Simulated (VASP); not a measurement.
## SbAu2: single point with PBE

Crystal: SbAu2.

```xyz
3
Lattice="4.9248 0.0000 0.0000 -2.4624 4.2650 0.0000 0.0000 0.0000 3.0156" Properties=species:S:1:pos:R:3 pbc="T T T"
Sb    0.0000    0.0000    0.0000
Au    0.0000    2.8433    1.5078
Au    2.4624    1.4217    1.5078
```

```yaml
Program: VASP 6.6.1
Task: single point
Functional: PBE
Potentials_or_basis: VASP PAW PBE potentials, release 64 (Sb, Au)
Cutoff: 520 eV
k_mesh: 12 × 12 × 16
Occupations: gaussian, width 0.1 eV
Spin: no spin polarisation
```

```yaml
Pressure: -0.2 GPa
Band_gap_on_the_k_mesh: zero (an odd number of electrons rules out a gap without spin polarisation)
```

Levels at points of the mesh, in eV from the Fermi level:
```
           k point  band 10  band 11  band 12  band 13  band 14  band 15  band 16  band 17
(0.00, 0.00, 0.00)    -3.48    -2.81    -2.81     0.41     0.41     1.86     1.86     2.27
(0.50, 0.00, 0.00)    -3.07    -3.00    -2.72    -2.69    -0.81     4.25     5.76     6.72
(0.00, 0.00, 0.50)    -4.08    -2.21    -1.91     1.33     1.62     1.62     1.97     5.33
(0.50, 0.00, 0.50)    -2.87    -2.35    -1.74    -1.34     0.05     1.89     2.42     2.71
```

Wall time 92 s on 1 thread of AMD EPYC 9R45 (Zen 5), with other jobs on the host, peak memory 0.31 GiB.

Caveat: spin-orbit coupling is left out, which moves the levels of the heavy elements.
